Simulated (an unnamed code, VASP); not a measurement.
Al9H: VASP beside the unnamed code

The input INCAR:

```
SYSTEM = Al9H
ALGO = Normal
DIPOL = 0.5 0.5 0.299
EDIFF = 1E-6
ENCUT = 520
GGA = PE
IDIPOL = 3
ISIF = 2
ISMEAR = 0
LASPH = .True.
LCHARG = .True.
LDIPOL = .True.
LELF = .True.
LREAL = Auto
LVACPOTAV = .True.
LVHAR = .True.
LWAVE = .False.
NBANDS = 44
NELM = 100
PREC = Accurate
SIGMA = 0.1
```

File KPOINTS:

```
k-points
0
Gamma
  5 3 1
  0 0 0
```

Contents of POSCAR:

```
Al9H
1.0
    5.7086446660      0.0000000000      0.0000000000
   -1.4271611665      9.7033329366      0.0000000000
    0.0000000000      0.0000000000     22.7902708839
Al H
18 2
Direct
    0.2662242802      0.0648971207      0.1755134908
    0.7662242802      0.0648971207      0.1755134908
    0.3354843969      0.3419375876      0.2192156219
    0.8354843969      0.3419375876      0.2192156219
    0.1493364202      0.5973456810      0.2279560482
    0.6493364202      0.5973456810      0.2279560482
    0.4631884436      0.8527537744      0.2366964744
    0.9631884436      0.8527537744      0.2366964744
    0.0319869115      0.1277383811      0.2808269846
    0.5319869115      0.1277383811      0.2808269846
    0.0997952748      0.4042696946      0.3301089530
    0.5997952748      0.4042696946      0.3301089530
    0.4144272444      0.6597110304      0.3369829646
    0.9144272444      0.6597110304      0.3369829646
    0.2263180843      0.9111292163      0.3449343063
    0.7263180843      0.9111292163      0.3449343063
    0.2962616061      0.1814597108      0.3857027821
    0.7962616061      0.1814597108      0.3857027821
    0.6062804321      0.3644752335      0.4475712876
    0.6062804321      0.4848905250      0.4475712876
```

Input for the unnamed code:

```yaml
crystal:
  lattice:
    - [5.708644666, 0.0, 0.0]
    - [-1.4271611665, 9.7033329366, 0.0]
    - [0.0, 0.0, 22.7902708839]
  atoms:
    - { symbol: Al, position: [0.2662242802, 0.0648971207, 0.1755134908] }
    - { symbol: Al, position: [0.7662242802, 0.0648971207, 0.1755134908] }
    - { symbol: Al, position: [0.3354843969, 0.3419375876, 0.2192156219] }
    - { symbol: Al, position: [0.8354843969, 0.3419375876, 0.2192156219] }
    - { symbol: Al, position: [0.1493364202, 0.597345681, 0.2279560482] }
    - { symbol: Al, position: [0.6493364202, 0.597345681, 0.2279560482] }
    - { symbol: Al, position: [0.4631884436, 0.8527537744, 0.2366964744] }
    - { symbol: Al, position: [0.9631884436, 0.8527537744, 0.2366964744] }
    - { symbol: Al, position: [0.0319869115, 0.1277383811, 0.2808269846] }
    - { symbol: Al, position: [0.5319869115, 0.1277383811, 0.2808269846] }
    - { symbol: Al, position: [0.0997952748, 0.4042696946, 0.330108953] }
    - { symbol: Al, position: [0.5997952748, 0.4042696946, 0.330108953] }
    - { symbol: Al, position: [0.4144272444, 0.6597110304, 0.3369829646] }
    - { symbol: Al, position: [0.9144272444, 0.6597110304, 0.3369829646] }
    - { symbol: Al, position: [0.2263180843, 0.9111292163, 0.3449343063] }
    - { symbol: Al, position: [0.7263180843, 0.9111292163, 0.3449343063] }
    - { symbol: Al, position: [0.2962616061, 0.1814597108, 0.3857027821] }
    - { symbol: Al, position: [0.7962616061, 0.1814597108, 0.3857027821] }
    - { symbol: H, position: [0.6062804321, 0.3644752335, 0.4475712876] }
    - { symbol: H, position: [0.6062804321, 0.484890525, 0.4475712876] }
basis:
  ecutwfc: 420
kpoints:
  mp_grid: { grid: [5, 3, 1] }
hamiltonian:
  xc: pbe
scf:
  occupations: { method: gaussian, width: 0.1 }
output:
  forces: true
  eigenvalues: true
efield:
  axis: 3
  dipole_correction: true
  ramp_width: 0.04
```

Alike in both runs: task single point; functional PBE; k mesh 5 × 3 × 1; occupations gaussian, width 0.1 eV; no spin polarisation.

|  | VASP | unnamed code |
| --- | --- | --- |
| version | VASP 6.6.1 | unnamed code |
| potentials or method | VASP PAW PBE potentials, release 64 (Al, H) | scalar-relativistic, plane waves, PAW |
| plane-wave cutoff (eV) | 520 | 420 |
| valence electrons in the cell | 56 | 56 |

|  | VASP | unnamed code | unnamed code less VASP |
| --- | --- | --- | --- |
| gap on the k mesh at the Fermi level (eV) | none | none | - |
| rms of the force components (eV/Å) | 0.658 | 0.658 | -0.0002 |
| work function, face that differs most (eV) | 4.35 | 4.34 | -0.002 |

Atom by atom the forces differ by 0.001 eV/Å (rms over components). A gap of «none» marks a metal or a gap that the smearing closes.

How long it took:

|  | VASP | unnamed code |
| --- | --- | --- |
| wall time | not given | 13 s |
| run on | 1 core | 1 thread |
| processor | Intel Xeon Platinum 8375C (Ice Lake) | AMD EPYC 9R45 (Zen 5) |
| launch command | `mpirun -np 1 vasp_std > vasp.out` | `dft run input.yaml --threads 1 --pin off --max-ram 3072MiB --backend cpu --events-out ev --progress --plain --runs-dir out` |

Each time is that of a single run on a host shared with other jobs, which can slow it. A time includes anything else that the run computed. The unnamed code was a development build. These times show the scale of the cost.
